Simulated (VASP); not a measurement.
Mg:

```
Mg
1.0
    -1.80000    1.80000    1.80000
     1.80000   -1.80000    1.80000
     1.80000    1.80000   -1.80000
Mg
1
Direct
  0.00000 0.00000 0.00000
```

This isn't the form of Mg at room conditions, which is hcp.

```yaml
Program: VASP 6.6.1
Task: relaxation of cell and atoms
Functional: PBEsol
Potentials_or_basis: VASP PAW PBE potentials, release 64 (Mg)
Cutoff: 600 eV
k_mesh: 9 × 9 × 9
Occupations: gaussian, width 0.05 eV
Spin: no spin polarisation
```

At the start: pressure -1.2 GPa; volume 23.33 Å³/atom.

Problem. How do energy, volume and symmetry change on relaxing?

Solution. Over 3 steps the energy falls by 3.3 meV/atom and the volume is 22.51 Å³/atom (-3.5 %); space group Im-3m (No. 229, to 0.1 Å) before and after.

The path:
| step | energy change (eV) | largest force (eV/Å) | pressure (GPa) | volume (Å³) |
| --- | --- | --- | --- | --- |
| 1 | 0.0000 | 0.0000 | -1.24 | 23.33 |
| 2 | -0.0030 | 0.0000 | -0.35 | 22.72 |
| 3 | -0.0033 | 0.0000 | -0.01 | 22.51 |

Final structure:
```
CELL_PARAMETERS angstrom
-1.77883 1.77883 1.77883
1.77883 -1.77883 1.77883
1.77883 1.77883 -1.77883
ATOMIC_POSITIONS crystal
Mg 0.00000 0.00000 0.00000
```

Caveat: the PAW data sets were made with another functional, which shifts forces and pressure a little.

The PBEsol cell relaxation behind this took 22 s of wall time on one MPI rank of Intel Xeon 8259CL. Launch command: `mpirun -np 1 vasp_std > vasp.out`. The host was shared with other jobs.
